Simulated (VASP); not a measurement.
Runs of VASP 6.6.1 on Zr. The structure is that of space group Pm-3m (No. 221), or close to it. The cells are those of the table. 

| cell | gap on the mesh (eV) | pressure (GPa) |
| --- | --- | --- |
| a = 2.896 Å, 1 atom | none | 1.9 |
| a = 2.921 Å, 1 atom | none | 0.0 |
| a = 2.968 Å, 1 atom | none | (a) |
| a = 2.871 Å, 1 atom | none | 3.9 |
| a = 2.945 Å, 1 atom | none | (b) |

Alike in all rows: task single point; level PBE; potentials or basis VASP PAW PBE potentials, release 64 (Zr_sv); no spin polarisation; k mesh 13 × 13 × 13; cutoff (eV) 520; smearing fermi-dirac 0.05 eV.

Task: Fill in the values left out.

Result: (a) -3.2; (b) -1.7.

A k mesh can miss the band edges, and the runs leave out spin-orbit coupling on Zr.

A gap of «none» marks levels without a gap at the run's occupations.

Cost: 5 timed runs behind this (PBE single point) needed 14 to 16 s of wall time each (median 16 s), on one MPI rank of AMD EPYC 7R13 (Zen 3). Launch command: `mpirun -np 1 vasp_std > vasp.out`. The hosts were shared with other jobs.
